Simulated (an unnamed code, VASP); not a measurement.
# BaNb in VASP and in the unnamed code

```
Ba Nb
1.0
     3.24451    0.00000    0.00000
    -1.62226    2.80983    0.00000
     0.00000    0.00000    5.93510
Ba Nb
1 1
Direct
  0.00000 0.00000 0.00000
  0.66667 0.33333 0.50000
```

Alike in both runs: functional PBE; k mesh 6 × 6 × 4; occupations gaussian, width 0.1 eV; no spin polarisation.

The unnamed code relaxed the structure, and its values are those at the end. VASP's run is a single point on that final structure, the one shown.

|  | VASP | unnamed code |
| --- | --- | --- |
| version | VASP 6.6.1 | unnamed code |
| potentials or method | VASP PAW PBE potentials, release 64 (Ba_sv, Nb_sv) | scalar-relativistic, plane waves, PAW |
| plane-wave cutoff (eV) | 520 | 420 |
| valence electrons in the cell | 23 | 23 |

The unnamed code gave:

- gap on the k mesh at the Fermi level (eV): none
- pressure (GPa): -0.2

Problem. What did VASP give for the same quantities?

Solution. gap on the k mesh at the Fermi level (eV): none; pressure (GPa): 1.4.

A gap of «none» marks a metal or a gap that the smearing closes. The functional is the same, so the differences come from potentials, cutoffs and numerics.

The k mesh is coarse, so the values compare programs but aren't converged. Neither program's run includes spin-orbit coupling.

How long it took:

- unnamed code: 53 s of wall time on 1 thread of an Intel Xeon Platinum 8259CL (Skylake/Cascade Lake), started by `dft run input.yaml --threads 1 --pin off --max-ram 2560MiB --backend cpu --events-out ev --progress --plain --runs-dir out`.

Each time is that of a single run on a shared host, so it is rough. The unnamed code's time covers its whole relaxation, of 17 steps. The unnamed code was a development build.
